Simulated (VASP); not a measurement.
**HfO2: electric field gradients with LDA**

The system is HfO2.

```xyz
3
Lattice="0.0000 2.5575 2.5575 2.5575 0.0000 2.5575 2.5575 2.5575 0.0000" Properties=species:S:1:pos:R:3 pbc="T T T"
Hf    0.0384   -0.0384   -0.0384
O     1.2404    1.3171    1.3171
O     3.8363    3.8363    3.8363
```

This cell differs from its parent crystal: shortest bond scaled by 0.94.

```json
{
  "Program": "VASP 6.6.1",
  "Task": "electric field gradients",
  "Functional": "LDA",
  "Potentials or basis": "VASP PAW LDA potentials, release 64 (Hf_pv, O)",
  "Cutoff": "520 eV",
  "k mesh": "8 × 8 × 8",
  "Occupations": "fermi-dirac, width 0.03 eV",
  "Spin": "no spin polarisation",
  "Dipole correction": "no",
  "Further INCAR settings": "ALGO = Normal; EDIFF = 1e-08; NBANDS = 18"
}
```

```json
{"Pressure": "-17.9 GPa", "Largest force": "0.954 eV/Å", "Band gap on the k mesh": "3.56 eV", "Largest electric field gradient by atom": "Hf -79.7; O +0.6, -9.3 V/Å²"}
```

Forces on the atoms (eV/Å):
```
Hf  -0.285  0.285  0.285
O    0.551 -0.551 -0.551
O   -0.266  0.266  0.266
```

Stress tensor (GPa, compression positive):
```
-17.91  -1.48  -1.48
 -1.48 -17.91   1.48
 -1.48   1.48 -17.91
```

Levels at points of the mesh, in eV from the valence-band top:
```
           k point  band 7  band 8  band 9  band 10  band 11  band 12  band 13  band 14  band 15  band 16
(0.00, 0.00, 0.00)   -5.21   -5.21   -0.71    -0.71    -0.58     3.73     3.73     5.44     9.89     9.89
(0.50, 0.00, 0.00)   -4.10   -3.25   -2.56    -1.95    -1.95     4.37     4.37     6.39     8.76     8.76
(0.00, 0.50, 0.00)   -4.28   -2.98   -2.71    -1.90    -1.71     4.29     4.45     6.64     8.79     9.01
(0.50, 0.50, 0.00)   -3.46   -3.43   -1.68    -1.40     0.00     3.56     5.18     6.38     7.61     8.06
```

Electric field gradients, principal values (V/Å²):
| atom | least | middle | greatest (by size) |
| --- | --- | --- | --- |
| 1 Hf | 39.874 | 39.876 | -79.749 |
| 2 O | -0.296 | -0.302 | 0.598 |
| 3 O | 4.670 | 4.673 | -9.343 |

Wall time 20 s on 1 thread of Intel Xeon 8481C, on a shared host, peak memory 0.17 GiB.

Caveat: the cell differs from its parent crystal (shortest bond scaled by 0.94); the cell stands under tension; without QUAD_EFG the Cq values of the log hold for a quadrupole moment of 1 mb, not for the nuclei; spin-orbit coupling is left out, which moves the levels of the heavy elements. A k mesh can miss the band edges.
